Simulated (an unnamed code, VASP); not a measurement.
**RbHg in VASP and in the unnamed code**

File INCAR:

```
ALGO = Fast ; EDIFF = 1E-7
EDIFFG = -0.04 ; ENCUT = 600
GGA = PE ; IBRION = 2
ISIF = 3 ; ISMEAR = 0
LASPH = T ; LCHARG = F
LREAL = F ; LWAVE = F
NELM = 60 ; NSW = 90
PREC = Accurate ; SIGMA = 0.1
```

KPOINTS

```
k-points
0
Gamma
  4 4 4
```

The input POSCAR:

```
RbHg
1.0
    0.0000000000      3.3207344500      3.3207344500
    3.3207344500      0.0000000000      3.3207344500
    3.3207344500      3.3207344500      0.0000000000
Rb Hg
1 1
Direct
    0.7500000000      0.7500000000      0.7500000000
    0.0000000000      0.0000000000      0.0000000000
```

Input for the unnamed code:

```yaml
crystal:
  lattice:
    - [0.0, 3.32073445, 3.32073445]
    - [3.32073445, 0.0, 3.32073445]
    - [3.32073445, 3.32073445, 0.0]
  atoms:
    - { symbol: Rb, position: [0.75, 0.75, 0.75] }
    - { symbol: Hg, position: [0.0, 0.0, 0.0] }
basis:
  ecutwfc: 420
kpoints:
  mp_grid: { grid: [4, 4, 4] }
hamiltonian:
  xc: pbe
scf:
  occupations: { method: gaussian, width: 0.1 }
  lower_state_search: "off"
output:
  forces: true
  stress: true
  eigenvalues: true
relax:
  adjacent_minimum: "off"
  f_tol: 0.04
  max_steps: 70
  cell: { stress_tol: 0.4 }
```

Change from the starting cell: species swapped into the GaP type (F-43m, No. 216).

Alike in both runs: task relaxation of cell and atoms; functional PBE; k mesh 4 × 4 × 4; occupations gaussian, width 0.1 eV; no spin polarisation.

```csv
,VASP,unnamed code
version,VASP 6.6.1,unnamed code
potentials or method,"VASP PAW PBE potentials, release 64 (Rb_sv, Hg), cutoff 600 eV","scalar-relativistic, plane waves, PAW"
valence electrons in the cell,21,29
```

```csv
,VASP,unnamed code,unnamed code less VASP
"gap on the k mesh at the Fermi level, each at its own relaxed structure (eV)",none,none,-
relaxed volume (Å³/atom),72.64,69.84,-2.804
relaxed cell length with the largest relative difference (Å),5.901,5.824,-0.0769
```

A gap of «none» marks a metal or a gap that the smearing closes. VASP's potentials hold 21 valence electrons a cell and the unnamed code's 29, so a difference there can come from the potentials and not from the codes.

The k mesh is coarse, so the values compare programs but aren't converged. Spin-orbit coupling is off throughout. Noted on VASP's run: the volume moved by over 15 %.

How long it took:

|  | VASP | unnamed code |
| --- | --- | --- |
| wall time | not given | 29 s |
| run on | 1 core | 1 thread |
| processor | Intel Xeon 6975P-C (Granite Rapids) | Arm Neoverse N1 |
| launch command | `mpirun -np 1 vasp_std > vasp.out` | `dft run input.yaml --threads 1 --pin off --max-ram 2560MiB --backend cpu --events-out ev --progress --plain --runs-dir out` |

Each run was timed once on a shared host, so it is rough. The unnamed code's time covers its whole relaxation, of 9 steps. The unnamed code was a development build. These times show the scale of the cost.
